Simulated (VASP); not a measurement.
# CdS (P6_3mc) in VASP: a series of runs

The runs below take CdS through single point, relaxation of cell and atoms, with PBEsol.

All numbers are computed with VASP 6.6.1; they aren't measurements. Logs are shortened: lines on timing, memory, paths and dates and some standing lists are left out, and cuts for length are marked.

## Step 1: The cell of the first run

Symmetry: P6_3mc, No. 186, hexagonal system. Conventional cell: a = 4.124 Å, b = 4.124 Å, c = 6.710 Å, α = 90.00°, β = 90.00°, γ = 120.00°. Cd (site symmetry 3m) has 4 S at 2.52 to 2.53 Å within 3.3 Å. Within 3.3 Å of S (site symmetry 3m) lie 4 Cd at 2.52 to 2.53 Å.

## Step 2: Single point, PBEsol

INCAR

```
SYSTEM = CdS
  ALGO = Normal
  EDIFF = 1E-7
  ENCUT = 520
  GGA = PS
  ISIF = 2
  ISMEAR = -1
  LASPH = .True.
  LCHARG = .False.
  LREAL = .False.
  LWAVE = .False.
  NBANDS = 26
  NELM = 100
  PREC = Accurate
  SIGMA = 0.08
```

KPOINTS

```
k-points
0
Gamma
  12 12 6
  0 0 0
```

POSCAR

```
CdS
1.0
    4.1238484089      0.0000000000      0.0000000000
   -2.0619242044      3.5713574835      0.0000000000
    0.0000000000      0.0000000000      6.7097297170
Cd S
2 2
Direct
    0.3333333333      0.6666666667     -0.0007762665
    0.6666666667      0.3333333333      0.4992237335
    0.3333333333      0.6666666667      0.3757762665
    0.6666666667      0.3333333333      0.8757762665
```

Potentials or basis: VASP PAW PBE potentials, release 64 (Cd, S).

Command:

```bash
$ cat potpaw_PBE.64/Cd/POTCAR potpaw_PBE.64/S/POTCAR > POTCAR
$ mpirun -np 1 vasp_std > vasp.out
```

OUTCAR:

```text
SYSTEM = CdS
   EDIFF = 1E-7
   ENCUT = 520
   GGA = PS
   ISIF = 2
   ISMEAR = -1
   LASPH = .True.
   LREAL = .False.
   NELM = 100
   PREC = Accurate

 ion  position               nearest neighbor table
   1  0.333  0.667  0.999-   4 2.52   4 2.52   4 2.52   3 2.53
   2  0.667  0.333  0.499-   3 2.52   3 2.52   3 2.52   4 2.53
   3  0.333  0.667  0.376-   2 2.52   2 2.52   2 2.52   1 2.53
   4  0.667  0.333  0.876-   1 2.52   1 2.52   1 2.52   2 2.53

  LATTYP: Found a hexagonal cell.
 ALAT       =     4.1238484089
 C/A-ratio  =     1.6270553744

  Lattice vectors:

 A1 = (   4.1238484089,   0.0000000000,   0.0000000000)
 A2 = (  -2.0619242044,   3.5713574835,   0.0000000000)
 A3 = (   0.0000000000,   0.0000000000,   6.7097297170)

Analysis of symmetry for initial positions (statically):
=====================================================================
 Subroutine PRICEL returns:
 Original cell was already a primitive cell.

 Routine SETGRP: Setting up the symmetry group for a
 hexagonal supercell.

 Subroutine GETGRP returns: Found 12 space group operations
 (whereof  6 operations were pure point group operations)
 out of a pool of 24 trial point group operations.

The static configuration has the point symmetry C_3v.
 The point group associated with its full space group is C_6v.

Analysis of symmetry for dynamics (positions and initial velocities):
=====================================================================
 Subroutine PRICEL returns:
 Original cell was already a primitive cell.

 Routine SETGRP: Setting up the symmetry group for a
 hexagonal supercell.

 Subroutine GETGRP returns: Found 12 space group operations
 (whereof  6 operations were pure point group operations)
 out of a pool of 24 trial point group operations.

The dynamic configuration has the point symmetry C_3v.
 The point group associated with its full space group is C_6v.

 Subroutine INISYM returns: Found 12 space group operations
 (whereof  6 operations are pure point group operations),
 and found     1 'primitive' translations

----------------------------------------------------------------------------------------

                                     Primitive cell

  volume of cell :      98.8191

  direct lattice vectors                    reciprocal lattice vectors
     4.123848409  0.000000000  0.000000000     0.242491940  0.140002787  0.000000000
    -2.061924204  3.571357483  0.000000000     0.000000000  0.280005573  0.000000000
     0.000000000  0.000000000  6.709729717     0.000000000  0.000000000  0.149037300

  length of vectors
     4.123848409  4.123848409  6.709729717     0.280005573  0.280005573  0.149037300

  position of ions in fractional coordinates (direct lattice)
     0.333333333  0.666666667  0.999223734
     0.666666667  0.333333333  0.499223734
     0.333333333  0.666666667  0.375776266
     0.666666667  0.333333333  0.875776266

  ion indices of the primitive-cell ions
   primitive index   ion index
                 1           1
                 2           2
                 3           3
                 4           4

----------------------------------------------------------------------------------------

 KPOINTS: k-points

Automatic generation of k-mesh.
 Grid dimensions read from file:
 generate k-points for:   12   12    6

 Generating k-lattice:

  Cartesian coordinates                     Fractional coordinates (reciprocal lattice)
     0.020207662  0.011666899  0.000000000     0.083333333  0.000000000  0.000000000
     0.000000000  0.023333798  0.000000000     0.000000000  0.083333333  0.000000000
     0.000000000  0.000000000  0.024839550     0.000000000  0.000000000  0.166666667

  Length of vectors
     0.023333798  0.023333798  0.024839550

  Shift w.r.t. Gamma in fractional coordinates (k-lattice)
     0.000000000  0.000000000  0.000000000

 Subroutine IBZKPT returns following result:
 ===========================================

 Found     76 irreducible k-points:

 Following reciprocal coordinates:
            Coordinates               Weight
  0.000000  0.000000  0.000000      1.000000
  0.083333 -0.000000  0.000000      6.000000
  0.166667 -0.000000  0.000000      6.000000
  0.250000 -0.000000  0.000000      6.000000
  0.333333 -0.000000  0.000000      6.000000
  0.416667  0.000000  0.000000      6.000000
[... 16 lines left out ...]
  0.250000 -0.000000  0.166667     12.000000
  0.333333 -0.000000  0.166667     12.000000
 [... further k-points ...]
   k-points           NKPTS =     76   k-points in BZ     NKDIM =     76   number of bands    NBANDS=     26
   number of dos      NEDOS =    301   number of ions     NIONS =      4
   total plane-waves  NPLWV =  51200
   dimension x,y,z NGX =    32 NGY =   32 NGZ =   50
   dimension x,y,z NGXF=    64 NGYF=   64 NGZF=  100
   ions per type =               2   2
   NGX,Y,Z   is equivalent  to a cutoff of  12.90, 12.90, 12.39 a.u.
   NGXF,Y,Z  is equivalent  to a cutoff of  25.80, 25.80, 24.78 a.u.
 SYSTEM =  CdS
   PREC   = accura    normal or accurate (medium, high low for compatibility)
   ISTART =      0    job   : 0-new  1-cont  2-samecut
   ICHARG =      2    charge: 1-file 2-atom 10-const
   ISPIN  =      1    spin polarized calculation?
   LNONCOLLINEAR =      F non collinear calculations
   LSORBIT =      F    spin-orbit coupling
   LASPH  =      T    aspherical Exc in radial PAW
   ENCUT  =  520.0 eV  38.22 Ry    6.18 a.u.   7.67  7.67 12.48*2*pi/ulx,y,z
   NELM   =    100;   NELMIN=  2; NELMDL= -5     # of ELM steps
   EDIFF  = 0.1E-06   stopping-criterion for ELM
   LREAL  =      F    real-space projection
   EDIFFG = 0.1E-05   stopping-criterion for IOM
   NSW    =      0    number of steps for IOM
   IBRION =     -1    ionic relax: 0-MD 1-quasi-New 2-CG
   NFREE  =      0    steps in history (QN), initial steepest desc. (CG)
   ISIF   =      2    stress and relaxation
   ISYM   =      2    0-nonsym 1-usesym 2-fastsym
   POTIM  = 0.5000    time-step for ionic-motion
   TEBEG  =    0.0;   TEEND  =   0.0 temperature during run
   PSTRESS=    0.0 pullay stress
   NELECT =      36.0000    total number of electrons
   NUPDOWN=      -1.0000    fix difference up-down
   EMIN   =  10.00;   EMAX   =-10.00  energy-range for DOS
   EFERMI =   0.00;   METHOD = LEGACY
   ISMEAR =    -1;   SIGMA  =   0.08  broadening in eV -4-tet -1-fermi 0-gaus
   EFERMI_NEDOS =   21; number of points for ismear=-14 and -15
   IALGO  =     38    algorithm
   IMIX   =      4    mixing-type and parameters
     AMIX     =   0.40;   BMIX     =  1.00
     AMIX_MAG =   1.60;   BMIX_MAG =  1.00
  volume/ion in A,a.u.               =      24.70       166.72
  Fermi-wavevector in a.u.,A,eV,Ry     =   1.169218  2.209501 18.600111  1.367070
  Thomas-Fermi vector in A             =   2.305693
   LORBIT       =      0    0 simple, 1 ext, 2 COOP (PROOUT), +10 PAW based schemes
   GGA     = PS    functional components
   LHFCALC =     F    Hartree Fock is set to
   AEXX    =    0.0000 exact exchange contribution
   IVDW    =     0    specifies the selected vdW correction
   LEPSILON=     F    determine dielectric tensor
   LRPA    =     F    only Hartree local field effects (RPA)
 non-spin polarized calculation
  energy-cutoff  :      520.00
  volume of cell :       98.82
 maximum number of plane-waves:      2695
 NGX is ok and might be reduce to    32

 number of electron      35.9999995 magnetization

 Free energy of the ion-electron system (eV)
  ---------------------------------------------------
  ext. energy  EPLUGINS =         0.00000000
  ---------------------------------------------------
  free energy    TOTEN  =       -13.63302863 eV

  energy without entropy =      -13.63301405  energy(sigma->0) =      -13.63302134

 E-fermi :   1.9099     XC(G=0):  -9.3900

 val. band max:        1.2455933130   @ k =   0.0000   0.0000   0.0000
 cond. band min:       2.3431323113   @ k =   0.0000   0.0000   0.0000
 fundamental gap:      1.0975389983
 Fermi energy:         1.9098852443

 k-point     1 :       0.0000    0.0000    0.0000
  band No.  band energies     occupation
      1     -11.1687      2.00000
      2     -10.7190      2.00000
      3      -6.4777      2.00000
      4      -6.4707      2.00000
      5      -6.4707      2.00000
      6      -6.3844      2.00000
[... 18 lines left out ...]
     25       8.7499      0.00000
     26       8.8424      0.00000

 k-point     2 :       0.0833   -0.0000    0.0000
  band No.  band energies     occupation
      1     -11.1426      2.00000
      2     -10.7073      2.00000
      3      -6.4713      2.00000
      4      -6.4599      2.00000
      5      -6.4510      2.00000
      6      -6.3729      2.00000
[... 18 lines left out ...]
     25       8.7778      0.00000
     26       8.9057      0.00000

 k-point     3 :       0.1667   -0.0000    0.0000
  band No.  band energies     occupation
      1     -11.0699      2.00000
      2     -10.6765      2.00000
      3      -6.4459      2.00000
      4      -6.4318      2.00000
      5      -6.3995      2.00000
      6      -6.3355      2.00000
[... 18 lines left out ...]
     25       8.6829      0.00000
     26       9.3362      0.00000

 k-point     4 :       0.2500   -0.0000    0.0000
  band No.  band energies     occupation
      1     -10.9666      2.00000
      2     -10.6378      2.00000
      3      -6.4146      2.00000
      4      -6.3986      2.00000
      5      -6.3198      2.00000
      6      -6.2714      2.00000
[... 18 lines left out ...]
     25       9.1611      0.00000
     26       9.6322      0.00000
[... 496 lines left out ...]
      1     -11.0424      2.00000
      2     -10.7010      2.00000
      3      -6.4369      2.00000
      4      -6.4262      2.00000
      5      -6.3910      2.00000
      6      -6.3410      2.00000
[... 18 lines left out ...]
     25       8.8394      0.00000
     26       9.1838      0.00000

 k-point    23 :       0.2500   -0.0000    0.1667
  band No.  band energies     occupation
      1     -10.9428      2.00000
      2     -10.6575      2.00000
      3      -6.4091      2.00000
      4      -6.3907      2.00000
      5      -6.3233      2.00000
      6      -6.2805      2.00000
[... 18 lines left out ...]
     25       9.0320      0.00000
     26       9.7982      0.00000

 k-point    24 :       0.3333   -0.0000    0.1667
  band No.  band energies     occupation
      1     -10.8372      2.00000
      2     -10.6197      2.00000
      3      -6.3889      2.00000
      4      -6.3619      2.00000
      5      -6.2651      2.00000
      6      -6.2253      2.00000
[... 18 lines left out ...]
     25       9.2477      0.00000
     26      10.2055      0.00000

 [... further k-points ...]
[... 5 lines left out ...]
  --------------------------------------------------------------------------------------
  -------------------------------------------------------------------------------------
  Total        0.2464243      0.2464243      0.2492929      0.0000000      0.0000000      0.0000000
  in kB        3.9953337      3.9953337      4.0418436      0.0000000      0.0000000      0.0000000
  external PRESSURE =       4.0108370 kB  Pullay stress =       0.0000000 kB

 VOLUME and BASIS-vectors are now :
 -----------------------------------------------------------------------------
  energy-cutoff  :      520.00
  volume of cell :       98.82
      direct lattice vectors                 reciprocal lattice vectors
     4.123848409  0.000000000  0.000000000     0.242491940  0.140002787  0.000000000
    -2.061924204  3.571357483  0.000000000     0.000000000  0.280005573  0.000000000
     0.000000000  0.000000000  6.709729717     0.000000000  0.000000000  0.149037300

 POSITION                                       TOTAL-FORCE (eV/Angst)
 -----------------------------------------------------------------------------------
     -0.00000      2.38090      6.70452         0.000000     -0.000000      0.001178
      2.06192      1.19045      3.34966        -0.000000      0.000000      0.001178
     -0.00000      2.38090      2.52136         0.000000     -0.000000     -0.001178
      2.06192      1.19045      5.87622        -0.000000     -0.000000     -0.001178
 -----------------------------------------------------------------------------------
    total drift:                               -0.000000     -0.000000     -0.000160

  FREE ENERGIE OF THE ION-ELECTRON SYSTEM (eV)
  ---------------------------------------------------
  free  energy   TOTEN  =       -13.6330286279 eV

  energy  without entropy=      -13.6330140489  energy(sigma->0) =      -13.63302134
```

Run time: 1.8 min. Hardware: 1 thread of Intel Xeon Platinum 8488C (Sapphire Rapids), shared host; peak memory 0.32 GiB.

What came out:

| Property | Result |
| --- | --- |
| Free energy | -13.6330 eV |
| Pressure | 0.4 GPa |
| Band gap on the k mesh | 1.10 eV |

Levels at points of the mesh, in eV from the valence-band top:
| k point | band 14 | band 15 | band 16 | band 17 | band 18 | band 19 | band 20 | band 21 | band 22 | band 23 |
| --- | --- | --- | --- | --- | --- | --- | --- | --- | --- | --- |
| (0.00, 0.00, 0.00) | -0.78 | -0.78 | -0.05 | 0.00 | 0.00 | 1.10 | 2.68 | 6.38 | 6.38 | 6.68 |
| (0.50, 0.00, 0.00) | -3.62 | -2.73 | -1.94 | -1.35 | -0.78 | 3.64 | 3.76 | 4.97 | 6.34 | 6.94 |
| (0.00, 0.00, 0.50) | -2.53 | -0.40 | -0.40 | -0.40 | -0.40 | 2.76 | 2.76 | 6.07 | 6.07 | 6.73 |
| (0.50, 0.00, 0.50) | -4.24 | -1.39 | -1.39 | -1.37 | -1.37 | 3.36 | 3.36 | 5.27 | 5.27 | 7.80 |

Caveat: the PAW data sets were made with another functional, which shifts forces and pressure a little. A k mesh can miss the band edges.

## Step 3: Relaxation of cell and atoms, PBEsol

This run uses another cell than the first one, of 25.12 Å³/atom.

INCAR

```
PREC = Accurate
ENCUT = 600
EDIFF = 1E-6
ISMEAR = -1
SIGMA = 0.08
LREAL = F
LASPH = T
NELM = 80
ALGO = Normal
ISIF = 3
LWAVE = F
LCHARG = F
GGA = PS
IBRION = 2
NSW = 100
EDIFFG = -0.002
```

KPOINTS

```
regular mesh
0
Gamma
  12 12 6
```

POSCAR

```
CdS
1.0
    4.1500000000      0.0000000000      0.0000000000
   -2.0750000000      3.5940054257      0.0000000000
    0.0000000000      0.0000000000      6.7370000000
Cd S
2 2
Direct
    0.3333333333      0.6666666667      0.0000000000
    0.6666666667      0.3333333333      0.5000000000
    0.3333333333      0.6666666667      0.3750000000
    0.6666666667      0.3333333333      0.8750000000
```

Potentials or basis: VASP PAW PBE potentials, release 64 (Cd, S).

Command:

```bash
$ cat potpaw_PBE.64/Cd/POTCAR potpaw_PBE.64/S/POTCAR > POTCAR
$ mpirun -np 1 vasp_std > vasp.out
```

Run time: 22 min. Hardware: 1 thread of Intel Xeon Platinum 8488C (Sapphire Rapids), shared host; peak memory 0.39 GiB.

It converged, with:

```yaml
Free_energy: -13.6347 eV
Relaxed_volume: 24.85 Å³/atom
Relaxed_cell: a = 4.131 Å, b = 4.131 Å, c = 6.726 Å, α = 90.00°, β = 90.00°, γ = 120.00°
Space_group_after_relaxing_to_0.1_Å: P6_3mc (No. 186)
Energy_gained_by_relaxing: 0.8 meV/atom
Ionic_steps: 26
Pressure_after_relaxing: 0.0 GPa
Band_gap_on_the_k_mesh: 1.08 eV
```

The path:
```tsv
step	energy change (eV)	largest force (eV/Å)	pressure (GPa)	volume (Å³)
1	0.0000	0.0670	-0.68	100.48
2	-0.0027	0.0004	0.29	98.94
3	-0.0031	0.0192	0.02	99.36
4	-0.0031	0.0177	0.03	99.32
5	-0.0031	0.0167	0.05	99.30
6	-0.0031	0.0031	0.02	99.37
7	-0.0031	0.0018	0.03	99.37
8	-0.0031	0.0011	0.02	99.38
9	-0.0031	0.0027	0.01	99.38
10	-0.0031	0.0024	0.02	99.37
11	-0.0031	0.0023	-0.02	99.43
12	-0.0031	0.0022	-0.01	99.44
13	-0.0031	0.0025	-0.04	99.47
14	-0.0031	0.0031	-0.03	99.46
15	-0.0031	0.0029	-0.03	99.45
16	-0.0031	0.0022	0.00	99.42
17	-0.0031	0.0022	0.00	99.39
18	-0.0031	0.0013	0.06	99.33
19	-0.0031	0.0019	0.02	99.37
20	-0.0031	0.0026	0.03	99.37
21	-0.0031	0.0023	0.02	99.38
22	-0.0031	0.0029	0.03	99.39
23	-0.0031	0.0023	0.02	99.39
24	-0.0031	0.0001	-0.02	99.45
25	-0.0031	0.0010	-0.02	99.42
26	-0.0031	0.0018	0.00	99.40
```

Final structure:
```
CELL_PARAMETERS angstrom
4.13101 0.00000 0.00000
-2.06550 3.57756 0.00000
0.00000 0.00000 6.72598
ATOMIC_POSITIONS crystal
Cd 0.33333 0.66667 0.99933
Cd 0.66667 0.33333 0.49933
S 0.33333 0.66667 0.37567
S 0.66667 0.33333 0.87567
```

Levels at points of the mesh, in eV from the valence-band top:
| k point | band 15 | band 16 | band 17 | band 18 | band 19 | band 20 | band 21 | band 22 |
| --- | --- | --- | --- | --- | --- | --- | --- | --- |
| (0.00, 0.00, 0.00) | -0.77 | -0.05 | 0.00 | 0.00 | 1.08 | 2.68 | 6.38 | 6.38 |
| (0.50, 0.00, 0.00) | -2.71 | -1.91 | -1.33 | -0.77 | 3.63 | 3.76 | 4.97 | 6.31 |
| (0.00, 0.00, 0.50) | -0.40 | -0.40 | -0.40 | -0.40 | 2.75 | 2.75 | 6.06 | 6.06 |
| (0.50, 0.00, 0.50) | -1.37 | -1.37 | -1.36 | -1.36 | 3.35 | 3.35 | 5.27 | 5.27 |

Caveat: the PAW data sets were made with another functional, which shifts forces and pressure a little.
